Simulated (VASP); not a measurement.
# Li2Nb (Fm-3m) in VASP: relaxation of cell and atoms with PBE

Aim: the relaxation of cell and atoms of Li2Nb with PBE.

All numbers are computed with VASP 6.6.1; they aren't measurements. Logs are shortened: lines on timing, memory, paths and dates and some standing lists are left out, and cuts for length are marked.

## (1) The cell of the first run

Symmetry: Fm-3m, No. 225, cubic system. Conventional cell: a = 6.164 Å, b = 6.164 Å, c = 6.164 Å, α = 90.00°, β = 90.00°, γ = 90.00°. Within 3.5 Å of Li (site symmetry -43m) lie 4 Nb at 2.67 Å and 6 Li at 3.08 Å. Nb (site symmetry m-3m) has 8 Li at 2.67 Å within 3.5 Å.

## (2) Relaxation of cell and atoms, PBE

INCAR

```
ALGO     = Normal         # electronic algorithm
EDIFF    = 1E-7           # SCF threshold, eV
EDIFFG   = -0.01          # ionic threshold
ENCUT    = 600            # plane-wave cutoff, eV
GGA      = PE             # functional
IBRION   = 2              # ionic algorithm
ISIF     = 3              # what is computed and relaxed
ISMEAR   = 0              # smearing method
LASPH    = T              # aspherical terms in the spheres
LCHARG   = F              # write CHGCAR
LREAL    = F              # projectors in reciprocal space
LWAVE    = F              # write WAVECAR
NELM     = 80             # most SCF steps
NSW      = 100            # ionic steps
PREC     = Accurate       # precision mode
SIGMA    = 0.1            # smearing width, eV
```

KPOINTS

```
k-points
0
Gamma
  14 14 14
```

POSCAR

```
Li2Nb
1.0
    0.0000000000      3.0820535969      3.0820535969
    3.0820535969      0.0000000000      3.0820535969
    3.0820535969      3.0820535969      0.0000000000
Li Nb
2 1
Direct
    0.2500000000      0.2500000000      0.2500000000
    0.7500000000      0.7500000000      0.7500000000
    0.0000000000      0.0000000000      0.0000000000
```

Potentials or basis: VASP PAW PBE potentials, release 64 (Li_sv, Nb_sv).

On the command line:

```console
cat potpaw_PBE.64/Li_sv/POTCAR potpaw_PBE.64/Nb_sv/POTCAR > POTCAR
mpirun -np 1 vasp_std > vasp.out
```

OUTCAR:

```text
EDIFF = 1E-7
   EDIFFG = -0.01
   ENCUT = 600
   GGA = PE
   IBRION = 2
   ISIF = 3
   ISMEAR = 0
   LASPH = T
   LREAL = F
   NELM = 80
   NSW = 100
   PREC = Accurate

 ion  position               nearest neighbor table
   1  0.250  0.250  0.250-   3 2.67   3 2.67   3 2.67   3 2.67
   2  0.750  0.750  0.750-   3 2.67   3 2.67   3 2.67   3 2.67
   3  0.000  0.000  0.000-   2 2.67   2 2.67   2 2.67   1 2.67   2 2.67   1 2.67   1 2.67   1 2.67

  LATTYP: Found a face centered cubic cell.
 ALAT       =     6.1641071938

  Lattice vectors:

 A1 = (   0.0000000000,   3.0820535969,   3.0820535969)
 A2 = (   3.0820535969,   0.0000000000,   3.0820535969)
 A3 = (   3.0820535969,   3.0820535969,   0.0000000000)

Analysis of symmetry for initial positions (statically):
=====================================================================
 Subroutine PRICEL returns:
 Original cell was already a primitive cell.

 Routine SETGRP: Setting up the symmetry group for a
 face centered cubic supercell.

 Subroutine GETGRP returns: Found 48 space group operations
 (whereof 48 operations were pure point group operations)
 out of a pool of 48 trial point group operations.

The static configuration has the point symmetry O_h .

Analysis of symmetry for dynamics (positions and initial velocities):
=====================================================================
 Subroutine PRICEL returns:
 Original cell was already a primitive cell.

 Routine SETGRP: Setting up the symmetry group for a
 face centered cubic supercell.

 Subroutine GETGRP returns: Found 48 space group operations
 (whereof 48 operations were pure point group operations)
 out of a pool of 48 trial point group operations.

The dynamic configuration has the point symmetry O_h .

 Subroutine INISYM returns: Found 48 space group operations
 (whereof 48 operations are pure point group operations),
 and found     1 'primitive' translations

----------------------------------------------------------------------------------------

                                     Primitive cell

  volume of cell :      58.5532

  direct lattice vectors                    reciprocal lattice vectors
     0.000000000  3.082053597  3.082053597    -0.162229495  0.162229495  0.162229495
     3.082053597  0.000000000  3.082053597     0.162229495 -0.162229495  0.162229495
     3.082053597  3.082053597  0.000000000     0.162229495  0.162229495 -0.162229495

  length of vectors
     4.358681997  4.358681997  4.358681997     0.280989729  0.280989729  0.280989729

  position of ions in fractional coordinates (direct lattice)
     0.250000000  0.250000000  0.250000000
     0.750000000  0.750000000  0.750000000
     0.000000000  0.000000000  0.000000000

  ion indices of the primitive-cell ions
   primitive index   ion index
                 1           1
                 2           2
                 3           3

----------------------------------------------------------------------------------------

 KPOINTS: k-points

Automatic generation of k-mesh.
 Grid dimensions read from file:
 generate k-points for:   14   14   14

 Generating k-lattice:

  Cartesian coordinates                     Fractional coordinates (reciprocal lattice)
    -0.011587821  0.011587821  0.011587821     0.071428571  0.000000000  0.000000000
     0.011587821 -0.011587821  0.011587821     0.000000000  0.071428571  0.000000000
     0.011587821  0.011587821 -0.011587821     0.000000000  0.000000000  0.071428571

  Length of vectors
     0.020070695  0.020070695  0.020070695

  Shift w.r.t. Gamma in fractional coordinates (k-lattice)
     0.000000000  0.000000000  0.000000000

 Subroutine IBZKPT returns following result:
 ===========================================

 Found    104 irreducible k-points:

 Following reciprocal coordinates:
            Coordinates               Weight
  0.000000  0.000000  0.000000      1.000000
  0.071429  0.000000  0.000000      8.000000
  0.142857  0.000000  0.000000      8.000000
  0.214286  0.000000  0.000000      8.000000
  0.285714  0.000000  0.000000      8.000000
  0.357143  0.000000  0.000000      8.000000
[... 16 lines left out ...]
  0.214286  0.142857  0.000000     24.000000
  0.285714  0.142857  0.000000     24.000000
 [... further k-points ...]
   k-points           NKPTS =    104   k-points in BZ     NKDIM =    104   number of bands    NBANDS=     13
   number of dos      NEDOS =    301   number of ions     NIONS =      3
   total plane-waves  NPLWV =  46656
   dimension x,y,z NGX =    36 NGY =   36 NGZ =   36
   dimension x,y,z NGXF=    72 NGYF=   72 NGZF=   72
   ions per type =               2   1
   NGX,Y,Z   is equivalent  to a cutoff of  13.73, 13.73, 13.73 a.u.
   NGXF,Y,Z  is equivalent  to a cutoff of  27.46, 27.46, 27.46 a.u.
 SYSTEM =  unknown system
   PREC   = accura    normal or accurate (medium, high low for compatibility)
   ISTART =      0    job   : 0-new  1-cont  2-samecut
   ICHARG =      2    charge: 1-file 2-atom 10-const
   ISPIN  =      1    spin polarized calculation?
   LNONCOLLINEAR =      F non collinear calculations
   LSORBIT =      F    spin-orbit coupling
   LASPH  =      T    aspherical Exc in radial PAW
   ENCUT  =  600.0 eV  44.10 Ry    6.64 a.u.   8.71  8.71  8.71*2*pi/ulx,y,z
   NELM   =     80;   NELMIN=  2; NELMDL= -5     # of ELM steps
   EDIFF  = 0.1E-06   stopping-criterion for ELM
   LREAL  =      F    real-space projection
   EDIFFG = -.1E-01   stopping-criterion for IOM
   NSW    =    100    number of steps for IOM
   IBRION =      2    ionic relax: 0-MD 1-quasi-New 2-CG
   NFREE  =      1    steps in history (QN), initial steepest desc. (CG)
   ISIF   =      3    stress and relaxation
   ISYM   =      2    0-nonsym 1-usesym 2-fastsym
   POTIM  = 0.5000    time-step for ionic-motion
   TEBEG  =    0.0;   TEEND  =   0.0 temperature during run
   PSTRESS=    0.0 pullay stress
   NELECT =      19.0000    total number of electrons
   NUPDOWN=      -1.0000    fix difference up-down
   EMIN   =  10.00;   EMAX   =-10.00  energy-range for DOS
   EFERMI =   0.00;   METHOD = LEGACY
   ISMEAR =     0;   SIGMA  =   0.10  broadening in eV -4-tet -1-fermi 0-gaus
   EFERMI_NEDOS =   21; number of points for ismear=-14 and -15
   IALGO  =     38    algorithm
   IMIX   =      4    mixing-type and parameters
     AMIX     =   0.40;   BMIX     =  1.00
     AMIX_MAG =   1.60;   BMIX_MAG =  1.00
  volume/ion in A,a.u.               =      19.52       131.71
  Fermi-wavevector in a.u.,A,eV,Ry     =   1.124974  2.125893 17.219080  1.265567
  Thomas-Fermi vector in A             =   2.261649
   LORBIT       =      0    0 simple, 1 ext, 2 COOP (PROOUT), +10 PAW based schemes
   GGA     = PE    functional components
   LHFCALC =     F    Hartree Fock is set to
   AEXX    =    0.0000 exact exchange contribution
   IVDW    =     0    specifies the selected vdW correction
   LEPSILON=     F    determine dielectric tensor
   LRPA    =     F    only Hartree local field effects (RPA)
 conjugate gradient relaxation of ions
 non-spin polarized calculation
 Gauss-broadening in eV      SIGMA  =   0.10
  energy-cutoff  :      600.00
  volume of cell :       58.55
 maximum number of plane-waves:      1980
   NGX = 17   NGY = 17   NGZ = 17

 number of electron      19.0000008 magnetization

 Free energy of the ion-electron system (eV)
  ---------------------------------------------------
  ext. energy  EPLUGINS =         0.00000000
  ---------------------------------------------------
  free energy    TOTEN  =        -9.48037414 eV

  energy without entropy =       -9.46851768  energy(sigma->0) =       -9.47444591

 E-fermi :   3.3204     XC(G=0):  -8.8893

 val. band max:        3.2848669170   @ k =   0.4286   0.2857   0.1429
 cond. band min:       3.3245673795   @ k =   0.4286   0.3571   0.0000
 fundamental gap:      0.0397004625
 Fermi energy:         3.3203813595

 k-point     1 :       0.0000    0.0000    0.0000
  band No.  band energies     occupation
      1     -51.6381      2.00000
      2     -41.8140      2.00000
      3     -41.7963      2.00000
      4     -27.6977      2.00000
      5     -27.6977      2.00000
      6     -27.6977      2.00000
      7      -0.5304      2.00000
      8       2.5443      2.00000
      9       2.5443      2.00000
     10       2.5443      2.00000
     11       4.0142      0.00000
     12       4.0142      0.00000
     13      11.1506      0.00000

 k-point     2 :       0.0714    0.0000    0.0000
  band No.  band energies     occupation
      1     -51.6381      2.00000
      2     -41.8140      2.00000
      3     -41.7966      2.00000
      4     -27.6985      2.00000
      5     -27.6979      2.00000
      6     -27.6979      2.00000
      7      -0.4743      2.00000
      8       2.5463      2.00000
      9       2.5733      2.00000
     10       2.5733      2.00000
     11       3.9958      0.00000
     12       3.9958      0.00000
     13      10.3792      0.00000

 k-point     3 :       0.1429    0.0000    0.0000
  band No.  band energies     occupation
      1     -51.6379      2.00000
      2     -41.8135      2.00000
      3     -41.7973      2.00000
      4     -27.7007      2.00000
      5     -27.6984      2.00000
      6     -27.6984      2.00000
      7      -0.3070      2.00000
      8       2.5517      2.00000
      9       2.6508      2.00000
     10       2.6508      2.00000
     11       3.9564      0.00000
     12       3.9564      0.00000
     13       9.0753      0.00000
[... 305 lines left out ...]
 k-point    23 :       0.2143    0.1429    0.0000
  band No.  band energies     occupation
      1     -51.6376      2.00000
      2     -41.8129      2.00000
      3     -41.7984      2.00000
      4     -27.7023      2.00000
      5     -27.7002      2.00000
      6     -27.6998      2.00000
      7      -0.0435      2.00000
      8       2.5754      2.00000
      9       2.7912      2.00000
     10       2.7940      2.00000
     11       3.6466      0.00000
     12       4.1436      0.00000
     13       8.4825      0.00000

 k-point    24 :       0.2857    0.1429    0.0000
  band No.  band energies     occupation
      1     -51.6373      2.00000
      2     -41.8121      2.00000
      3     -41.7996      2.00000
      4     -27.7052      2.00000
      5     -27.7011      2.00000
      6     -27.7004      2.00000
      7       0.2483      2.00000
      8       2.5940      2.00000
      9       2.8582      2.00000
     10       2.8918      2.00000
     11       3.6410      0.00001
     12       4.1956      0.00000
     13       7.2684      0.00000

 [... further k-points ...]

------------------------ aborting loop because EDIFF is reached ----------------------------------------

  FORCE on cell =-STRESS in cart. coord.  units (eV):
  Direction    XX          YY          ZZ          XY          YZ          ZX
  --------------------------------------------------------------------------------------
  -------------------------------------------------------------------------------------
  Total        0.0279741      0.0279741      0.0279741      0.0000000     -0.0000000      0.0000000
  in kB        0.7654490      0.7654490      0.7654490      0.0000000     -0.0000000      0.0000000
  external PRESSURE =       0.7654490 kB  Pullay stress =       0.0000000 kB

 VOLUME and BASIS-vectors are now :
 -----------------------------------------------------------------------------
  energy-cutoff  :      600.00
  volume of cell :       58.55
      direct lattice vectors                 reciprocal lattice vectors
     0.000000000  3.082053597  3.082053597    -0.162229495  0.162229495  0.162229495
     3.082053597  0.000000000  3.082053597     0.162229495 -0.162229495  0.162229495
     3.082053597  3.082053597  0.000000000     0.162229495  0.162229495 -0.162229495

 POSITION                                       TOTAL-FORCE (eV/Angst)
 -----------------------------------------------------------------------------------
      1.54103      1.54103      1.54103         0.000000      0.000000     -0.000000
      4.62308      4.62308      4.62308        -0.000000     -0.000000      0.000000
      0.00000      0.00000      0.00000        -0.000000     -0.000000      0.000000
 -----------------------------------------------------------------------------------
    total drift:                               -0.000000      0.000000      0.000000

  FREE ENERGIE OF THE ION-ELECTRON SYSTEM (eV)
  ---------------------------------------------------
  free  energy   TOTEN  =        -9.4803741395 eV

  energy  without entropy=       -9.4685176800  energy(sigma->0) =       -9.47444591

 reached required accuracy - stopping structural energy minimisation
```

Wall time 2.2 min (1 thread of Intel Xeon Platinum 8488C (Sapphire Rapids), shared host); peak memory 0.26 GiB.

What came out:

```
Free energy             : -9.4804 eV
Pressure after relaxing : 0.1 GPa
Band gap on the k mesh  : zero (an odd number of electrons rules out a gap without spin polarisation)
```

Final structure:
```yaml
crystal:
  lattice:
    - [0.00000, 3.08205, 3.08205]
    - [3.08205, 0.00000, 3.08205]
    - [3.08205, 3.08205, 0.00000]
  atoms:
    - { symbol: Li, position: [0.25000, 0.25000, 0.25000] }
    - { symbol: Li, position: [0.75000, 0.75000, 0.75000] }
    - { symbol: Nb, position: [0.00000, 0.00000, 0.00000] }
```

Caveat: the cutoff is under 1.25 times the usual one of these potentials, so pressure, stress and relaxed cells hold a basis-set (Pulay) error; the relaxation stopped at its first step, so nothing moved.

The gap in the log of VASP goes by the Fermi energy; the results here count the filled bands.